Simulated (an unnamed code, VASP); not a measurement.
One calculation of ZnS, two programs

POSCAR

```
ZnS
1.0
    0.0000000000      2.7020000000      2.7020000000
    2.7020000000      0.0000000000      2.7020000000
    2.7020000000      2.7020000000      0.0000000000
Zn S
1 1
Direct
    0.7500000000      0.7500000000      0.7500000000
    0.0000000000      0.0000000000      0.0000000000
```

File INCAR.step1:

```
SYSTEM = ZnS
PREC = Accurate ; ENCUT = 600
ISMEAR = -1 ; SIGMA = 0.05
LREAL = .False. ; LASPH = .True.
NELM = 100 ; GGA = PE
ALGO = Normal ; EDIFF = 1E-4
LWAVE = .True. ; LCHARG = .False.
```

Contents of INCAR.step2:

```
SYSTEM = ZnS
PREC = Accurate ; ENCUT = 600
EDIFF = 1E-6 ; ISMEAR = -1
SIGMA = 0.05 ; LREAL = .False.
LASPH = .True. ; NELM = 100
ALGO = Normal ; ISIF = 3
LWAVE = .False. ; LCHARG = .False.
METAGGA = R2SCAN ; LMIXTAU = .True.
IVDW = 13 ; VDW_S6 = 1.0
VDW_S8 = 0.6018749 ; VDW_A1 = 0.51559235
VDW_A2 = 5.77342911 ; IBRION = 2
NSW = 60 ; EDIFFG = -0.01
ISTART = 1
```

Contents of KPOINTS:

```
regular mesh
0
Gamma
  9 9 9
  0 0 0
```

input.yaml

```yaml
crystal:
  lattice:
    - [0.0, 2.702, 2.702]
    - [2.702, 0.0, 2.702]
    - [2.702, 2.702, 0.0]
  atoms:
    - { symbol: Zn, position: [0.75, 0.75, 0.75] }
    - { symbol: S, position: [0.0, 0.0, 0.0] }
hamiltonian:
  xc: r2scan
  pseudopotentials: { kind: paw }
  dispersion: d4
kpoints:
  mp_grid: { grid: [9, 9, 9] }
scf:
  occupations: { method: fermi_dirac, width: 0.05 }
output:
  forces: true
  stress: true
relax:
  f_tol: 0.01
  max_steps: 40
  cell: { stress_tol: 0.05 }
```

Alike in both runs: task relaxation of cell and atoms; functional r2SCAN; dispersion D4; k mesh 9 × 9 × 9; occupations fermi-dirac, width 0.05 eV; no spin polarisation.

```csv
,VASP,unnamed code
version,VASP 6.6.1,unnamed code
potentials or method,"VASP PAW PBE potentials, release 64 (Zn, S)",unnamed-code PAW
plane-wave cutoff (eV),600,500
valence electrons in the cell,18,18
```

VASP gave:

- relaxed volume (Å³/atom): 19.33
- relaxed length of the cell vector where the two differ most in proportion (Å): 3.795

Problem. What did the unnamed code give for the same quantities?

Solution. Relaxed volume (Å³/atom): 19.34; relaxed length of the cell vector where the two differ most in proportion (Å): 3.796.

VASP's potentials were made for PBE, not for r2SCAN.

Noted on the unnamed code's run: odd divisions of the mesh miss points on the zone boundary, where band edges often lie, so the gap on the mesh can be too wide; the plane-wave basis is chosen anew once the cell has moved, so the energies of steps on either side of that aren't comparable.

Run times:

- unnamed code: 8.2 s of wall time on 2 threads of an Arm Neoverse V2, started by `dft run input.yaml --threads 2 --pin off --max-ram 5120MiB --backend cpu --events-out ev --progress --plain --runs-dir out`.

Each run was timed once on a shared host, so it is rough. The unnamed code's time covers its whole relaxation, of 4 steps. The unnamed code was a development build.
